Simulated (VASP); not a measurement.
La2MgTiO6, 10 atoms in the cell. The structure is trigonal, space group R-3 (No. 148). The conventional cell has a = 5.574 Å, b = 5.574 Å, c = 13.357 Å, α = 90.00°, β = 90.00°, γ = 120.00°. La (site symmetry 3) has 9 O at 2.38 to 2.80 Å within 3.1 Å. Within 2.7 Å of Mg (site symmetry -3) lie 6 O at 2.05 Å. Within 2.6 Å of O (site symmetry 1) lie 1 Ti at 1.95 Å and 1 Mg at 2.05 Å and 1 La at 2.38 Å. Within 2.6 Å of Ti (site symmetry -3) lie 6 O at 1.95 Å. 

- Program: VASP 6.6.1
- Task: relaxation of cell and atoms
- Functional: PBEsol
- Potentials or basis: VASP PAW PBE potentials, release 64 (La, Mg, O, Ti_sv)
- Cutoff: 600 eV
- k mesh: 6 × 6 × 6
- Occupations: gaussian, width 0.02 eV
- Spin: no spin polarisation
- Dipole correction: no
- Further INCAR settings: ALGO = Normal; EDIFF = 1e-07; IBRION = 2; EDIFFG = -0.005; NSW = 100; ISIF = 3

Potentials or basis: VASP PAW PBE potentials, release 64 (La, Mg, O, Ti_sv).

The run is started by

```sh
$ cat potpaw_PBE.64/La/POTCAR potpaw_PBE.64/Mg/POTCAR potpaw_PBE.64/O/POTCAR potpaw_PBE.64/Ti_sv/POTCAR > POTCAR
$ mpirun -np 1 vasp_std > vasp.out
```

Hardware: 1 thread of Intel(R) Xeon(R) Platinum 8259CL CPU @ 2.50GHz (Skylake/Cascade Lake), on a shared host.

Question: How long does it take, and how much memory?

Answer: Wall time 33 min on 1 thread of Intel(R) Xeon(R) Platinum 8259CL CPU @ 2.50GHz (Skylake/Cascade Lake), with other jobs on the host, peak memory 0.52 GiB. Counts: scf iterations 68, k points 40, ion steps 7.
